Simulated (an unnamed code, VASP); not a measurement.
# NiSb in VASP and in the unnamed code

```
CELL_PARAMETERS angstrom
3.92800 0.00000 0.00000
-1.96400 3.40175 0.00000
0.00000 0.00000 5.12000
ATOMIC_POSITIONS crystal
Sb 0.66667 0.33333 0.75000
Sb 0.33333 0.66667 0.25000
Ni 0.00000 0.00000 0.50000
Ni 0.00000 0.00000 0.00000
```

Alike in both runs: functional r2SCAN; k mesh 8 × 8 × 5; occupations fermi-dirac, width 0.05 eV; collinear spin; Hubbard terms Ni d U = 5.0 eV.

|  | VASP | unnamed code |
| --- | --- | --- |
| version | VASP 6.6.1 | unnamed code |
| potentials or method | VASP PAW PBE potentials, release 64 (Sb, Ni) | unnamed-code PAW |
| plane-wave cutoff (eV) | 520 | 500 |
| valence electrons in the cell | 30 | 66 |
| task | single point | band structure |

|  | VASP | unnamed code | unnamed code less VASP |
| --- | --- | --- | --- |
| gap on the k mesh at the Fermi level (eV) | none | none | - |
| pressure (GPa) | -4.1 | -0.8 | +3.31 |
| traceless stress, the component that is largest in VASP (GPa) | 0.95 | 0.65 | -0.297 |
| net moment per atom (μB) | 0.00 | 0.00 | 0.000 |

VASP's potentials were made for PBE, not for r2SCAN. The programs project onto different local orbitals, so the same U acts differently, and such runs can settle in different states. A gap of «none» marks a metal or a gap that the smearing closes. VASP's potentials hold 30 valence electrons a cell and the unnamed code's 66, so a difference there can come from the potentials and not from the codes.

Spin-orbit coupling is off throughout. Noted on the unnamed code's run: the magnetic or orbital state may not be the lowest.

Time and hardware:

- unnamed code: 65 s of wall time on 2 threads of an Arm Neoverse V1, started by `dft run input.yaml --threads 2 --pin off --max-ram 5632MiB --backend cpu --events-out ev --progress --plain --runs-dir out`.

Each time is that of a single run on a shared host, so it is rough. A run may also have computed things that aren't shown. The unnamed code was a development build. These times show the scale of the cost.
